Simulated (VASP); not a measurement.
# TaAs in VASP: a series of runs

Runs on TaAs. Level: PBE. Tasks: single point.

All numbers are computed with VASP 6.6.1; they aren't measurements. Logs are shortened: lines on timing, memory, paths and dates and some standing lists are left out, and cuts for length are marked.

**1. The cell of the first run**

The cell holds a disordered packing, 24 atoms: a = 8.036 Å, b = 7.642 Å, c = 7.753 Å, α = 95.85°, β = 87.34°, γ = 88.26°.

**2. Single point, PBE**

Input file INCAR:

```
ALGO     = Normal         # electronic algorithm
EDIFF    = 1E-6           # SCF threshold, eV
ENCUT    = 400            # plane-wave cutoff, eV
GGA      = PE             # functional
GGA_COMPAT= F            
ISIF     = 2              # what is computed and relaxed
ISMEAR   = -1             # smearing method
ISYM     = 0            
LASPH    = T              # aspherical terms in the spheres
LCHARG   = T              # write CHGCAR
LELF     = T              # ELF
LREAL    = F              # projectors in reciprocal space
LVHAR    = T            
LWAVE    = F              # write WAVECAR
NBANDS   = 114            # bands
NELM     = 120            # most SCF steps
PREC     = Accurate       # precision mode
SIGMA    = 0.05           # smearing width, eV
```

Input file KPOINTS:

```
Automatic mesh
0
Gamma
  1 1 1
  0.25 0.25 0.25
```

Input file POSCAR:

```
TaAs
1.0
    8.0324730000      0.1240300000      0.1861520000
    0.1240300000      7.6310770000     -0.3940740000
    0.1861520000     -0.3940740000      7.7403990000
Ta As
12 12
Direct
    0.6478914299      0.5695425239      0.3432422043
    0.4501340992      0.2448103791      0.3384770013
    0.5678576589      0.7078839515      0.7582289778
    0.8514233301      0.0674487166      0.8323167358
    0.1686979332      0.6311442735      0.0010560296
    0.8648016235      0.8084753902      0.5215474783
    0.4716984776      0.4103557152      0.0034557525
    0.2816309968      0.6005894714      0.3956901346
    0.1306512532      0.2171817759      0.2191073999
    0.7926716261      0.7351757679      0.0390686897
    0.2330292346      0.3525162867      0.7240608197
    0.5578503559      0.3569027743      0.6526356257
    0.9185575551      0.3965283014      0.9255868035
    0.7787376133      0.2436526523      0.2290381427
    0.0265797436      0.8977081324      0.2051075871
    0.9715873966      0.5437536990      0.2870433757
    0.4617334180      0.7320988829      0.1502350894
    0.8268362899      0.5257331675      0.6687875578
    0.1981924632      0.0565216946      0.8805331362
    0.9478529013      0.1704206110      0.5447961557
    0.5025362000      0.0536534178      0.0329403301
    0.2509522788      0.0334719633      0.4900139078
    0.1507075815      0.6867363223      0.6934307148
    0.6006505866      0.0060248880      0.5870853613
```

Potentials or basis: VASP PAW PBE potentials, release 64 (Ta_pv, As).

Started as:

```bash
> cat potpaw_PBE.64/Ta_pv/POTCAR potpaw_PBE.64/As/POTCAR > POTCAR
> mpirun -np 1 vasp_std > vasp.out
```

OUTCAR:

```text
EDIFF = 1E-6
   ENCUT = 400
   GGA = PE
   ISIF = 2
   ISMEAR = -1
   ISYM = 0
   LASPH = T
   LREAL = F
   NELM = 120
   PREC = Accurate

 ion  position               nearest neighbor table
   1  0.648  0.570  0.343-  17 2.55  16 2.62  14 2.72   6 2.86   8 2.95   2 2.99  10 2.99  18 3.00
                            12 3.10   7 3.20   3 3.31
   2  0.450  0.245  0.338-  22 2.63  21 2.66  12 2.69  14 2.74   9 2.78   8 2.98   1 2.99   7 3.00
                            24 3.05  11 3.40
   3  0.568  0.708  0.758-  18 2.50  12 2.73  24 2.76  10 2.89  17 3.10   6 3.11   7 3.20  21 3.23
                             1 3.31
   4  0.851  0.067  0.832-  20 2.53  13 2.62  19 2.83  24 2.85   6 2.95  21 3.15  10 3.17  14 3.25

   5  0.169  0.631  0.001-  23 2.47  15 2.64  17 2.77  13 2.78  16 2.81  11 2.88   7 2.92  10 3.09
                             8 3.26
   6  0.865  0.808  0.522-  18 2.56  24 2.57  16 2.67  20 2.85   1 2.86  15 2.88  23 2.89   4 2.95
                             3 3.11
   7  0.472  0.410  0.003-  17 2.60  12 2.76  21 2.76   5 2.92  11 2.97   2 3.00   1 3.20   3 3.20
                             8 3.50   9 3.58
   8  0.282  0.601  0.396-  23 2.51  17 2.64  16 2.70   1 2.95   2 2.98   5 3.26  11 3.34   9 3.39
                             7 3.50
   9  0.131  0.217  0.219-  15 2.60  16 2.76   2 2.78  19 2.80  14 2.83  22 2.83  20 2.92   8 3.39
                             7 3.58
  10  0.793  0.735  0.039-  15 2.60  17 2.76  13 2.79   3 2.89  16 2.93   1 2.99   5 3.09  18 3.14
                             4 3.17
  11  0.233  0.353  0.724-  12 2.64  23 2.66  19 2.69  22 2.88   5 2.88  13 2.90   7 2.97  20 3.04
                             8 3.34   2 3.40
  12  0.558  0.357  0.653-  18 2.55  11 2.64  24 2.69   2 2.69   3 2.73   7 2.76   1 3.10
  13  0.919  0.397  0.926-  18 2.44   4 2.62   5 2.78  10 2.79  11 2.90
  14  0.779  0.244  0.229-   1 2.72   2 2.74  16 2.82   9 2.83   4 3.25
  15  0.027  0.898  0.205-   9 2.60  10 2.60   5 2.64   6 2.88  16 2.88
  16  0.972  0.544  0.287-   1 2.62   6 2.67   8 2.70   9 2.76   5 2.81  14 2.82  15 2.88  10 2.93

  17  0.462  0.732  0.150-   1 2.55   7 2.60   8 2.64  21 2.73  10 2.76   5 2.77   3 3.10
  18  0.827  0.526  0.669-  13 2.44   3 2.50  12 2.55   6 2.56  20 2.91  23 2.92   1 3.00  10 3.14

  19  0.198  0.057  0.881-  11 2.69  21 2.77   9 2.80   4 2.83
  20  0.948  0.170  0.545-   4 2.53  22 2.62   6 2.85  18 2.91   9 2.92  11 3.04
  21  0.503  0.054  0.033-   2 2.66  17 2.73   7 2.76  19 2.77   4 3.15   3 3.23
  22  0.251  0.033  0.490-  20 2.62   2 2.63   9 2.83  11 2.88
  23  0.151  0.687  0.693-   5 2.47   8 2.51  11 2.66   6 2.89  18 2.92
  24  0.601  0.006  0.587-   6 2.57  12 2.69   3 2.76   4 2.85   2 3.05

IMPORTANT INFORMATION: All symmetrisations will be switched off!
NOSYMM: (Re-)initialisation of all symmetry stuff for point group C_1.

----------------------------------------------------------------------------------------

                                     Primitive cell

  volume of cell :     472.8096

  direct lattice vectors                    reciprocal lattice vectors
     8.032473000  0.124030000  0.186152000     0.124600433 -0.002185656 -0.003107841
     0.124030000  7.631077000 -0.394074000    -0.002185656  0.131426874  0.006743681
     0.186152000 -0.394074000  7.740399000    -0.003107841  0.006743681  0.129610378

  length of vectors
     8.035587004  7.642251889  7.752659129     0.124658348  0.131617923  0.129822902

  position of ions in fractional coordinates (direct lattice)
     0.647891430  0.569542524  0.343242204
     0.450134099  0.244810379  0.338477001
     0.567857659  0.707883952  0.758228978
     0.851423330  0.067448717  0.832316736
     0.168697933  0.631144273  0.001056030
     0.864801624  0.808475390  0.521547478
[... 16 lines left out ...]
     0.150707582  0.686736322  0.693430715
     0.600650587  0.006024888  0.587085361

  ion indices of the primitive-cell ions
   primitive index   ion index
                 1           1
                 2           2
                 3           3
                 4           4
                 5           5
                 6           6
[... 16 lines left out ...]
                23          23
                24          24

----------------------------------------------------------------------------------------

 KPOINTS: Automatic mesh

Automatic generation of k-mesh.
 Grid dimensions read from file:
 generate k-points for:    1    1    1

 Generating k-lattice:

  Cartesian coordinates                     Fractional coordinates (reciprocal lattice)
     0.124600433 -0.002185656 -0.003107841     1.000000000 -0.000000000  0.000000000
    -0.002185656  0.131426874  0.006743681    -0.000000000  1.000000000  0.000000000
    -0.003107841  0.006743681  0.129610378    -0.000000000  0.000000000  1.000000000

  Length of vectors
     0.124658348  0.131617923  0.129822902

  Shift w.r.t. Gamma in fractional coordinates (k-lattice)
     0.250000000  0.250000000  0.250000000

 Subroutine IBZKPT returns following result:
 ===========================================

 Found      1 irreducible k-points:

 Following reciprocal coordinates:
            Coordinates               Weight
  0.250000  0.250000  0.250000      2.000000
   k-points           NKPTS =      1   k-points in BZ     NKDIM =      1   number of bands    NBANDS=    114
   number of dos      NEDOS =    301   number of ions     NIONS =     24
   total plane-waves  NPLWV = 145800
   dimension x,y,z NGX =    54 NGY =   50 NGZ =   54
   dimension x,y,z NGXF=   108 NGYF=  100 NGZF=  108
   ions per type =              12  12
   NGX,Y,Z   is equivalent  to a cutoff of  11.17, 10.88, 11.58 a.u.
   NGXF,Y,Z  is equivalent  to a cutoff of  22.34, 21.75, 23.16 a.u.
 SYSTEM =  unknown system
   PREC   = accura    normal or accurate (medium, high low for compatibility)
   ISTART =      0    job   : 0-new  1-cont  2-samecut
   ICHARG =      2    charge: 1-file 2-atom 10-const
   ISPIN  =      1    spin polarized calculation?
   LNONCOLLINEAR =      F non collinear calculations
   LSORBIT =      F    spin-orbit coupling
   LASPH  =      T    aspherical Exc in radial PAW
   ENCUT  =  400.0 eV  29.40 Ry    5.42 a.u.  13.10 12.46 12.64*2*pi/ulx,y,z
   NELM   =    120;   NELMIN=  2; NELMDL= -5     # of ELM steps
   EDIFF  = 0.1E-05   stopping-criterion for ELM
   LREAL  =      F    real-space projection
   EDIFFG = 0.1E-04   stopping-criterion for IOM
   NSW    =      0    number of steps for IOM
   IBRION =     -1    ionic relax: 0-MD 1-quasi-New 2-CG
   NFREE  =      0    steps in history (QN), initial steepest desc. (CG)
   ISIF   =      2    stress and relaxation
   ISYM   =      0    0-nonsym 1-usesym 2-fastsym
   POTIM  = 0.5000    time-step for ionic-motion
   TEBEG  =    0.0;   TEEND  =   0.0 temperature during run
   PSTRESS=    0.0 pullay stress
   NELECT =     192.0000    total number of electrons
   NUPDOWN=      -1.0000    fix difference up-down
   EMIN   =  10.00;   EMAX   =-10.00  energy-range for DOS
   EFERMI =   0.00;   METHOD = LEGACY
   ISMEAR =    -1;   SIGMA  =   0.05  broadening in eV -4-tet -1-fermi 0-gaus
   EFERMI_NEDOS =   21; number of points for ismear=-14 and -15
   IALGO  =     38    algorithm
   IMIX   =      4    mixing-type and parameters
     AMIX     =   0.40;   BMIX     =  1.00
     AMIX_MAG =   1.60;   BMIX_MAG =  1.00
  volume/ion in A,a.u.               =      19.70       132.94
  Fermi-wavevector in a.u.,A,eV,Ry     =   1.212308  2.290931 19.996371  1.469692
  Thomas-Fermi vector in A             =   2.347797
   LORBIT       =      0    0 simple, 1 ext, 2 COOP (PROOUT), +10 PAW based schemes
   GGA     = PE    functional components
   LHFCALC =     F    Hartree Fock is set to
   AEXX    =    0.0000 exact exchange contribution
   IVDW    =     0    specifies the selected vdW correction
   LEPSILON=     F    determine dielectric tensor
   LRPA    =     F    only Hartree local field effects (RPA)
 non-spin polarized calculation
  energy-cutoff  :      400.00
  volume of cell :      472.81
 maximum number of plane-waves:      8596
 NGX is ok and might be reduce to    54

 number of electron     192.0000000 magnetization

 Free energy of the ion-electron system (eV)
  ---------------------------------------------------
  ext. energy  EPLUGINS =         0.00000000
  ---------------------------------------------------
  free energy    TOTEN  =      -193.32853619 eV

  energy without entropy =     -193.15855986  energy(sigma->0) =     -193.24354802

 E-fermi :   5.6702     XC(G=0): -11.2649

 val. band max:        5.6266988195   @ k =   0.2500   0.2500   0.2500
 cond. band min:       5.7115223065   @ k =   0.2500   0.2500   0.2500
 fundamental gap:      0.0848234869
 Fermi energy:         5.6701785795

 k-point     1 :       0.2500    0.2500    0.2500
  band No.  band energies     occupation
      1     -29.3735      2.00000
      2     -29.3493      2.00000
      3     -29.3237      2.00000
      4     -29.3201      2.00000
      5     -29.3030      2.00000
      6     -29.2538      2.00000
[... 100 lines left out ...]
    107       7.0435      0.00000
    108       7.0790      0.00000
 [bands above 108 left out]

------------------------ aborting loop because EDIFF is reached ----------------------------------------

  FORCE on cell =-STRESS in cart. coord.  units (eV):
  Direction    XX          YY          ZZ          XY          YZ          ZX
  --------------------------------------------------------------------------------------
  -------------------------------------------------------------------------------------
  Total       -9.3315102     -1.5455725     -8.5905229     -0.7125516      2.1864047     -0.9088639
  in kB      -31.6210432     -5.2373747    -29.1101108     -2.4145742      7.4089183     -3.0798041
  external PRESSURE =     -21.9895096 kB  Pullay stress =       0.0000000 kB

 VOLUME and BASIS-vectors are now :
 -----------------------------------------------------------------------------
  energy-cutoff  :      400.00
  volume of cell :      472.81
      direct lattice vectors                 reciprocal lattice vectors
     8.032473000  0.124030000  0.186152000     0.124600433 -0.002185656 -0.003107841
     0.124030000  7.631077000 -0.394074000    -0.002185656  0.131426874  0.006743681
     0.186152000 -0.394074000  7.740399000    -0.003107841  0.006743681  0.129610378

 POSITION                                       TOTAL-FORCE (eV/Angst)
 -----------------------------------------------------------------------------------
      5.33871      4.29132      2.55300        -0.421099     -0.322967      0.719372
      3.70906      1.79061      2.60727        -0.217933     -0.036015     -0.168394
      4.79025      5.17355      5.69574        -1.441772      1.601325     -0.073908
      7.00234      0.29231      6.57438        -0.309678      0.041151      1.218594
      1.43354      4.83682     -0.20914        -0.319273     -1.041719      0.725709
      7.14386      6.07127      3.87937         0.999242      0.083934      0.018259
[... 16 lines left out ...]
      1.42481      4.98597      5.12486        -0.097816      0.493585     -0.415709
      4.93474     -0.11088      4.65371        -0.224402     -0.362251     -0.009954
 -----------------------------------------------------------------------------------
    total drift:                                0.001875      0.000581      0.000322

  FREE ENERGIE OF THE ION-ELECTRON SYSTEM (eV)
  ---------------------------------------------------
  free  energy   TOTEN  =      -193.3285361859 eV

  energy  without entropy=     -193.1585598579  energy(sigma->0) =     -193.24354802
```

It took 2.3 min on 1 thread of Intel Xeon (Emerald Rapids), shared host; peak memory 0.34 GiB.

Results:

```yaml
Free_energy: -193.3285 eV
Pressure: -2.2 GPa
Largest_force: 2.156 eV/Å
```

Forces on the atoms (eV/Å):
```
Ta  -0.421 -0.323  0.719
Ta  -0.218 -0.036 -0.168
Ta  -1.442  1.601 -0.074
Ta  -0.310  0.041  1.219
Ta  -0.319 -1.042  0.726
Ta   0.999  0.084  0.018
Ta   0.283 -0.381 -0.261
Ta   0.343 -0.842 -0.117
Ta  -0.452  1.389 -0.374
Ta  -0.371 -0.938  0.030
Ta  -0.808 -0.421 -0.096
Ta   0.834 -1.107  0.513
As   0.338  0.230  0.478
As  -0.321  0.041 -0.780
As  -0.240 -0.100  0.206
As   1.041 -0.133 -0.452
As   0.012  0.344 -0.383
As   0.271  1.021 -0.778
As  -0.182  0.320  1.085
As   0.490 -0.085 -0.472
As   0.511  0.122  0.049
As   0.283  0.083 -0.663
As  -0.098  0.494 -0.416
As  -0.224 -0.362 -0.010
```

Levels at points of the mesh, in eV from the Fermi level:
| k point | band 92 | band 93 | band 94 | band 95 | band 96 | band 97 | band 98 | band 99 | band 100 | band 101 |
| --- | --- | --- | --- | --- | --- | --- | --- | --- | --- | --- |
| (0.25, 0.25, 0.25) | -0.52 | -0.46 | -0.35 | -0.13 | -0.04 | 0.04 | 0.15 | 0.26 | 0.52 | 0.61 |

Caveat: the k points lie up to 0.83 Å⁻¹ apart, too coarse for converged energies, forces and pressures; the atoms stand as in a frame of molecular dynamics; spin-orbit coupling is left out, which moves the levels of the heavy elements.

**3. Single point, PBE**

Input file INCAR:

```
SYSTEM = TaAs
  ALGO = Normal
  EDIFF = 1E-6
  ENCUT = 400
  GGA = PE
  GGA_COMPAT = .False.
  ISIF = 2
  ISMEAR = -1
  ISYM = 0
  LASPH = .True.
  LCHARG = .True.
  LELF = .True.
  LREAL = .False.
  LVHAR = .True.
  LWAVE = .False.
  NBANDS = 114
  NELM = 120
  PREC = Accurate
  SIGMA = 0.1491
```

KPOINTS is that of step 2.

Input file POSCAR:

```
TaAs
1.0
    8.0324730000      0.1240300000      0.1861520000
    0.1240300000      7.6310770000     -0.3940740000
    0.1861520000     -0.3940740000      7.7403990000
Ta As
12 12
Direct
    0.6413170374      0.5882865077      0.3618335396
    0.4459214204      0.2226510911      0.3509702590
    0.5619130640      0.7388572063      0.7220606036
    0.8570152403      0.0694682980      0.8348826138
    0.1951534528      0.6209047887      0.9882157532
    0.8945490719      0.8212909900      0.5015471847
    0.4895084426      0.3899255069      0.0129957808
    0.2737112621      0.5875322657      0.4013443353
    0.1225613911      0.2720424400      0.2072151325
    0.7679606933      0.7382006465      0.0498970741
    0.2164330221      0.3075803341      0.6787593214
    0.5657796947      0.3764767273      0.6158755728
    0.9075547498      0.3814100982      0.9585429215
    0.7619284157      0.2745624350      0.2625574494
    0.0265542806      0.9629849468      0.1878703149
   -0.0107611738      0.5834071124      0.2681295613
    0.4104108888      0.7530463256      0.1893521471
    0.8499301033      0.5249064218      0.6496854729
    0.2495810709      0.9943818504      0.8620944499
    0.9491396699      0.1540610604      0.4859686446
    0.5657174935      0.0418310965      0.9564936000
    0.2585479706      0.9719848100      0.5058507604
    0.1125086208      0.6729848288      0.7050541088
    0.6400151431      1.0217869408      0.4943079250
```

Potentials or basis: VASP PAW PBE potentials, release 64 (Ta_pv, As).

Started as:

```bash
> cat potpaw_PBE.64/Ta_pv/POTCAR potpaw_PBE.64/As/POTCAR > POTCAR
> mpirun -np 1 vasp_std > vasp.out
```

Run time: 2.8 min. Hardware: 1 thread of Intel Xeon 8481C, shared host; peak memory 0.34 GiB.

The run converged. Its results:

| Property | Result |
| --- | --- |
| Free energy | -190.8364 eV |
| Pressure | -2.6 GPa |
| Largest force | 3.205 eV/Å |

Forces on the atoms (eV/Å):
```
Ta   0.632  0.692 -0.804
Ta  -1.883  0.107 -2.247
Ta   0.082  0.349  0.221
Ta   0.659 -0.668 -1.064
Ta  -0.057 -1.087  1.587
Ta   0.068  0.522  0.631
Ta  -0.331  0.466  0.089
Ta   0.017 -1.731  1.959
Ta   0.597  0.956 -0.612
Ta   0.120  0.529 -0.163
Ta  -0.331  0.726  0.128
Ta  -0.057 -0.105  2.934
As   0.120  0.672 -0.184
As  -0.917  0.788 -0.556
As  -0.919 -2.535 -1.733
As  -0.294 -0.291 -0.707
As   2.416  0.389 -1.708
As  -1.817  1.009 -0.098
As   0.068  0.479 -0.049
As   1.398  0.702  2.184
As   0.096 -0.306  0.651
As   0.783 -0.247  0.060
As   0.262  0.420 -1.736
As  -0.710 -1.837  1.217
```

Stress tensor (GPa, compression positive):
```
-4.36  2.86  0.42
 2.86 -1.57  0.47
 0.42  0.47 -1.76
```

Levels at points of the mesh, in eV from the Fermi level:
```
           k point  band 93  band 94  band 95  band 96  band 97  band 98  band 99  band 100
(0.25, 0.25, 0.25)    -0.38    -0.23    -0.15    -0.07     0.06     0.09     0.30      0.39
```

Caveat: the k points lie up to 0.83 Å⁻¹ apart, too coarse for converged energies, forces and pressures; the atoms stand as in a frame of molecular dynamics; spin-orbit coupling is left out, which moves the levels of the heavy elements.
